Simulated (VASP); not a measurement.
Set up this calculation in VASP 6.6.1, as the native input.

| Item | Value |
| --- | --- |
| Task | single point |
| Functional | PBE |
| Potentials or basis | VASP PAW PBE potentials, release 64 (Si, C) |
| Cutoff | 520 eV |
| k mesh | 1 × 1 × 1 |
| Occupations | fermi-dirac, width 0.01 eV |
| Spin | no spin polarisation |
| Dipole correction | no |
| Further INCAR settings | LREAL = Auto; ALGO = Normal; EDIFF = 1e-06; NBANDS = 83 |

The structure of Si16C15 (a cell with a defect) lies in POSCAR:

```
Si16C15
1.0
    6.1879230300      0.0000000600      0.0000000000
   -3.0939615600      5.3588985100      0.0000000000
    0.0000000000      0.0000000000     10.1287833600
Si C
16 15
Direct
    0.3330923698      0.1665896412      0.9473050868
    0.1671891581      0.3324910869      0.4366411881
   -0.0614749145     -0.0307120943      0.6748908291
   -0.0001044474     -0.0000188472      0.1896326471
    0.3320809503      0.6660740026      0.9419032534
    0.1671790876      0.8347480329      0.4366260826
   -0.0002337360      0.4999107550      0.6882364596
   -0.0002324999      0.4999087023      0.1909899670
    0.8336041440      0.1676001044      0.9419035496
    0.6649325817      0.3324959330      0.4366268724
    0.5303775068     -0.0307042635      0.6748705898
    0.4996908879     -0.0000162403      0.1896288954
    0.8336078161      0.6660767961      0.9419126326
    0.6664258635      0.8332465994      0.4394949365
    0.5303846838      0.5611464674      0.6748913228
    0.4996927656      0.4997762068      0.1896322521
    0.8381503815      0.6615269804      0.7531714056
    0.1662973313      0.3333739175      0.2489658343
    0.0011389136      0.0005922859      0.4937537730
   -0.0010981220     -0.0005116723      0.0014990942
    0.3229966348      0.6615348236      0.7531601505
    0.1662892494      0.8329754672      0.2489554678
   -0.0002361900      0.4999139273      0.5006553916
   -0.0002305405      0.4999126210      0.0025992263
    0.8381386866      0.1766792090      0.7531607429
    0.6667033009      0.3333851083      0.2489561589
    0.4990721634      0.0006034766      0.4937258328
    0.5001891633     -0.0005113047      0.0014862595
    0.6664287157      0.8332445467      0.2488635516
    0.4990855472      0.4985339739      0.4937509099
    0.5001920238      0.5007782784      0.0015003776
```

The input as run:

INCAR

```
PREC = Accurate
ENCUT = 520
EDIFF = 1E-6
ISMEAR = -1
SIGMA = 0.01
LREAL = Auto
LASPH = True
NELM = 120
ALGO = Normal
ISIF = 2
LWAVE = False
LCHARG = False
GGA = PE
NBANDS = 83
GGA_COMPAT = False
```

KPOINTS

```
Automatic mesh
0
Gamma
  1 1 1
```

Potentials or basis: VASP PAW PBE potentials, release 64 (Si, C).

Launch:

```bash
$ cat potpaw_PBE.64/Si/POTCAR potpaw_PBE.64/C/POTCAR > POTCAR
$ mpirun -np 1 vasp_gam > vasp.out
```

Results of the run:

```yaml
Pressure: 4.7 GPa
Largest_force: 0.017 eV/Å
Band_gap_on_the_k_mesh: 1.56 eV
```

Caveat: the k points lie up to 1.17 Å⁻¹ apart, too coarse for converged energies, forces and pressures.

It took 100 s on 1 thread of Intel Xeon 8481C, on a shared host, peak memory 0.39 GiB.
